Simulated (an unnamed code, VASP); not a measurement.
**One calculation of Sn2HO2, two programs**

INCAR

```
SYSTEM = Sn2HO2
  PREC = Accurate
  ENCUT = 520
  EDIFF = 1E-7
  ISMEAR = 0
  SIGMA = 0.05
  LREAL = .False.
  LASPH = .True.
  NELM = 150
  ALGO = Normal
  ISIF = 2
  LWAVE = .False.
  LCHARG = .True.
  ISPIN = 2
  MAGMOM = 0 0 0 0 1
  LORBIT = 11
  LDIPOL = .True.
  IDIPOL = 3
  DIPOL = 0.5 0.5 0.303
  GGA = PE
  IVDW = 12
  LELF = .True.
  LVHAR = .True.
  LVACPOTAV = .True.
  NBANDS = 32
```

File KPOINTS:

```
Automatic mesh
0
Gamma
  7 7 1
  0 0 0
```

Contents of POSCAR:

```
Sn2HO2
1.0
    3.8201629938      0.0000000000      0.0000000000
    0.0000000000      3.8201629938      0.0000000000
    0.0000000000      0.0000000000     19.3630415395
Sn O H
2 2 1
Direct
    0.7500000000      0.2500000000      0.2065791158
    0.2500000000      0.7500000000      0.3286178737
    0.2500000000      0.2500000000      0.2675984948
    0.7500000000      0.7500000000      0.2675984948
    0.2500000000      0.8750000000      0.4422363874
```

Input for the unnamed code:

```yaml
crystal:
  lattice:
    - [3.8201629938, 0.0, 0.0]
    - [0.0, 3.8201629938, 0.0]
    - [0.0, 0.0, 19.3630415395]
  atoms:
    - { symbol: Sn, position: [0.75, 0.25, 0.2065791158] }
    - { symbol: O, position: [0.25, 0.25, 0.2675984948] }
    - { symbol: O, position: [0.75, 0.75, 0.2675984948] }
    - { symbol: Sn, position: [0.25, 0.75, 0.3286178737] }
    - { symbol: H, position: [0.25, 0.875, 0.4422363874], spin: 1.0 }
basis:
  ecutwfc: 420
kpoints:
  mp_grid: { grid: [7, 7, 1] }
hamiltonian:
  xc: pbe
  pseudopotentials: { kind: paw, paw: { folder: soft_1 } }
  dispersion: d3bj
scf:
  occupations: { method: gaussian, width: 0.05 }
output:
  forces: true
  eigenvalues: true
  populations: true
magnetization:
  spin_polarized: true
efield:
  axis: 3
  dipole_correction: true
  ramp_width: 0.04
```

Alike in both runs: task single point; functional PBE; dispersion D3(BJ); k mesh 7 × 7 × 1; occupations gaussian, width 0.05 eV; collinear spin.

|  | VASP | unnamed code |
| --- | --- | --- |
| version | VASP 6.6.1 | unnamed code |
| potentials or method | VASP PAW PBE potentials, release 64 (Sn_d, O, H) | scalar-relativistic, plane waves, PAW |
| plane-wave cutoff (eV) | 520 | 420 |
| valence electrons in the cell | 41 | 41 |

|  | VASP | unnamed code | unnamed code less VASP |
| --- | --- | --- | --- |
| gap on the k mesh at the Fermi level (eV) | 0.39 | 0.40 | +0.011 |
| least direct gap on the mesh (eV) | 0.96 | 0.96 | +0.007 |
| rms of the force components (eV/Å) | 0.138 | 0.126 | -0.0120 |
| net moment per atom (μB) | 0.20 | 0.20 | 0.000 |
| size of the moment on the site where the two differ most (μB) | 0.26 | 0.47 | +0.217 |

Site moments also hang on the region over which each program counts them.

Time and hardware:

- unnamed code: 43 s of wall time on 1 thread of an Arm Neoverse V1, started by `dft run input.yaml --threads 1 --pin off --max-ram 3072MiB --backend cpu --events-out ev --progress --plain --runs-dir out`.

Each run was timed once on a shared host, so it is rough. A run may also have computed things that aren't shown. The unnamed code was a development build.
